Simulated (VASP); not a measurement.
# B7I (Im-3m) in VASP: further runs, part 2 of 2

VASP 6.6.1. Earlier steps stand in the parts before.

## 3. Relaxation of cell and atoms, PBE

This run uses another cell than the first one, of 14.90 Å³/atom.

File INCAR:

```
SYSTEM = B7I
PREC = Accurate ; ENCUT = 500
EDIFF = 1E-7 ; ISMEAR = 0
SIGMA = 0.1 ; LREAL = .FALSE.
LASPH = .TRUE. ; NELM = 120
ALGO = Normal ; ISIF = 3
LWAVE = .FALSE. ; LCHARG = .FALSE.
GGA = PE ; IBRION = 2
NSW = 90 ; EDIFFG = -0.04
GGA_COMPAT = .FALSE. ; NELMIN = 4
```

File KPOINTS:

```
Automatic mesh
0
G
  4 4 4
  0 0 0
```

File POSCAR:

```
B7I
1.0
   -3.1003987100      3.1003987100      3.1003987100
    3.1003987100     -3.1003987100      3.1003987100
    3.1003987100      3.1003987100     -3.1003987100
B I
7 1
Direct
    0.5000000000      0.5000000000      0.5000000000
    0.0000000000      0.0000000000      0.5000000000
    0.0000000000      0.5000000000      0.0000000000
    0.5000000000      0.0000000000      0.0000000000
    0.0000000000      0.5000000000      0.5000000000
    0.5000000000      0.0000000000      0.5000000000
    0.5000000000      0.5000000000      0.0000000000
    0.0000000000      0.0000000000      0.0000000000
```

Potentials or basis: VASP PAW PBE potentials, release 64 (B, I).

Command:

```
$ cat potpaw_PBE.64/B/POTCAR potpaw_PBE.64/I/POTCAR > POTCAR
$ mpirun -np 1 vasp_std > vasp.out
```

OUTCAR:

```text
SYSTEM = B7I
   PREC = Accurate
   ENCUT = 500
   EDIFF = 1E-7
   ISMEAR = 0
   LREAL = .FALSE.
   LASPH = .TRUE.
   NELM = 120
   ISIF = 3
   GGA = PE
   IBRION = 2
   NSW = 90
   EDIFFG = -0.04
   NELMIN = 4

 ion  position               nearest neighbor table
   1  0.500  0.500  0.500-   8 2.69   8 2.69
   2  0.000  0.000  0.500-   8 2.69   8 2.69
   3  0.000  0.500  0.000-   8 2.69   8 2.69
   4  0.500  0.000  0.000-   8 2.69   8 2.69
   5  0.000  0.500  0.500-
   6  0.500  0.000  0.500-
   7  0.500  0.500  0.000-
   8  0.000  0.000  0.000-   1 2.69   2 2.69   3 2.69   4 2.69   2 2.69   3 2.69   4 2.69   1 2.69

  LATTYP: Found a body centered cubic cell.
 ALAT       =     6.2007974200

  Lattice vectors:

 A1 = (  -3.1003987100,   3.1003987100,   3.1003987100)
 A2 = (   3.1003987100,  -3.1003987100,   3.1003987100)
[... 174 lines left out ...]
 E-fermi :   3.5875     XC(G=0):  -9.9817

 val. band max:        3.5070244859   @ k =   0.5000   0.5000   0.2500
 cond. band min:       3.6488346972   @ k =   0.2500   0.2500   0.0000
 fundamental gap:      0.1418102113
 Fermi energy:         3.5874829836

 k-point     1 :       0.0000    0.0000    0.0000
  band No.  band energies     occupation
      1     -10.9937      2.00000
      2      -4.5413      2.00000
      3      -2.2859      2.00000
      4      -2.2859      2.00000
      5      -2.2859      2.00000
      6      -0.7250      2.00000
[... 290 lines left out ...]
--------------------------------------- Ionic step        4  -------------------------------------------

 number of electron      27.9999999 magnetization

 Free energy of the ion-electron system (eV)
  ---------------------------------------------------
  ext. energy  EPLUGINS =         0.00000000
  ---------------------------------------------------
  free energy    TOTEN  =       -27.65502820 eV

  energy without entropy =      -27.62912551  energy(sigma->0) =      -27.64207686

 E-fermi :   7.8577     XC(G=0): -11.6806

 val. band max:        7.8250298432   @ k =   0.2500   0.2500   0.0000
 cond. band min:       7.9798491949   @ k =   0.0000   0.0000   0.0000
 fundamental gap:      0.1548193516
 Fermi energy:         7.8577117192

 k-point     1 :       0.0000    0.0000    0.0000
  band No.  band energies     occupation
      1      -9.5423      2.00000
      2      -1.0774      2.00000
      3      -0.7165      2.00000
      4      -0.7165      2.00000
      5      -0.7165      2.00000
      6       2.3871      2.00000
[... 200 lines left out ...]
  FREE ENERGIE OF THE ION-ELECTRON SYSTEM (eV)
  ---------------------------------------------------
  free  energy   TOTEN  =       -27.6550281975 eV

  energy  without entropy=      -27.6291255127  energy(sigma->0) =      -27.64207686

 reached required accuracy - stopping structural energy minimisation
```

OSZICAR:

```text
N       E                     dE             d eps       ncg     rms          rms(c)
DAV:   1     0.680655721370E+02    0.68066E+02   -0.11166E+04   304   0.119E+03
DAV:   2    -0.161403269431E+02   -0.84206E+02   -0.80309E+02   368   0.173E+02
DAV:   3    -0.243190174727E+02   -0.81787E+01   -0.78240E+01   434   0.397E+01
[... 47 lines left out ...]
DAV:   5    -0.276550352338E+02    0.18329E-04   -0.60277E-05   372   0.400E-02    0.202E-01
DAV:   6    -0.276550317380E+02    0.34958E-05   -0.81872E-06   362   0.169E-02    0.128E-01
DAV:   7    -0.276550291114E+02    0.26267E-05   -0.50545E-06   399   0.102E-02    0.592E-02
DAV:   8    -0.276550281741E+02    0.93730E-06   -0.18480E-06   391   0.644E-03    0.439E-03
DAV:   9    -0.276550281975E+02   -0.23465E-07   -0.12721E-07   202   0.216E-03
   4 F= -.27655028E+02 E0= -.27642077E+02  d E =-.352096E+01
```

It took 78 s on 1 thread of Intel Xeon (Emerald Rapids), shared host; peak memory 0.25 GiB.

What came out:

```
Free energy                           : -27.6550 eV
Relaxed volume                        : 9.77 Å³/atom
Relaxed cell                          : a = 4.666 Å, b = 4.666 Å, c = 4.666 Å, α = 109.47°, β = 109.47°, γ = 109.47°
Space group after relaxing (to 0.1 Å) : Im-3m (No. 229)
Energy gained by relaxing             : 440.1 meV/atom
Ionic steps                           : 4
Pressure after relaxing               : 0.3 GPa
Band gap on the k mesh                : zero (bands 14 and 15 overlap by 2.60 eV)
```

The path:
```
step  energy change (eV)  largest force (eV/Å)  pressure (GPa)  volume (Å³)
   1              0.0000                0.0000          -17.82       119.21
   2             -2.7710                0.0000          -14.02        92.84
   3             -3.5197                0.0000           -0.85        78.91
   4             -3.5210                0.0000            0.31        78.20
```

Final structure:
```
B I
1.0
    -2.69389    2.69389    2.69389
     2.69389   -2.69389    2.69389
     2.69389    2.69389   -2.69389
B I
7 1
Direct
  0.50000 0.50000 0.50000
  0.00000 0.00000 0.50000
  0.00000 0.50000 0.00000
  0.50000 0.00000 0.00000
  0.00000 0.50000 0.50000
  0.50000 0.00000 0.50000
  0.50000 0.50000 0.00000
  0.00000 0.00000 0.00000
```

Caveat: the volume moved by over 15 % at a fixed basis, so the end points are rough; spin-orbit coupling is left out, which moves the levels of the heavy elements.

The gap in the log of VASP goes by the Fermi energy; the results here count the filled bands.